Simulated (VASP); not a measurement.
Here is a VASP 6.6.1 calculation.

The input INCAR:

```
  PREC = Accurate
  ENCUT = 520
  EDIFF = 1E-6
  ISMEAR = 0
  SIGMA = 0.1
  LREAL = False
  LASPH = True
  NELM = 60
  ALGO = Normal
  ISIF = 2
  LWAVE = False
  LCHARG = True
  GGA = PE
  LELF = True
  LVHAR = True
  NBANDS = 24
```

KPOINTS

```
regular mesh
0
Gamma
  6 4 4
```

File POSCAR:

```
HfMoC2
1.0
    3.1134755382      0.4256385310     -0.4101532944
    1.2219077460      2.9352238977      0.0119407556
    0.5010718172      1.4891256324      5.2872867456
Hf Mo C
1 1 2
Direct
    0.0000000000      0.0000000000      0.0000000000
    0.5000000000      0.0000000000      0.5000000000
    0.2454703923      0.5082311415      0.7382651947
    0.7545296077      0.4917688585      0.2617348053
```

Potentials or basis: VASP PAW PBE potentials, release 64 (Hf_pv, Mo_sv, C).

Run with:

```bash
$ cat potpaw_PBE.64/Hf_pv/POTCAR potpaw_PBE.64/Mo_sv/POTCAR potpaw_PBE.64/C/POTCAR > POTCAR
$ mpirun -np 1 vasp_std > vasp.out
```

Task: What does it give for the band gap on the k mesh?

Result: Zero (band 16 reaches 9.97 eV, above the bottom of band 17 at 8.58 eV).

Task: Predict the largest force.

Result: 0.044 eV/Å.

Task: Estimate the pressure.

Result: -0.2 GPa.

Forces on the atoms (eV/Å):
```
Hf   0.000  0.000  0.000
Mo   0.000  0.000  0.000
C    0.000  0.001  0.044
C    0.000 -0.001 -0.044
```

Caveat: the k points lie up to 0.61 Å⁻¹ apart; spin-orbit coupling is left out, which moves the levels of the heavy elements.

Cost: the PBE single point behind this (4 atoms in its input) took 61 s on one MPI rank of AMD EPYC 7R43 (Zen 3). The host was shared with other jobs, which can slow a run.
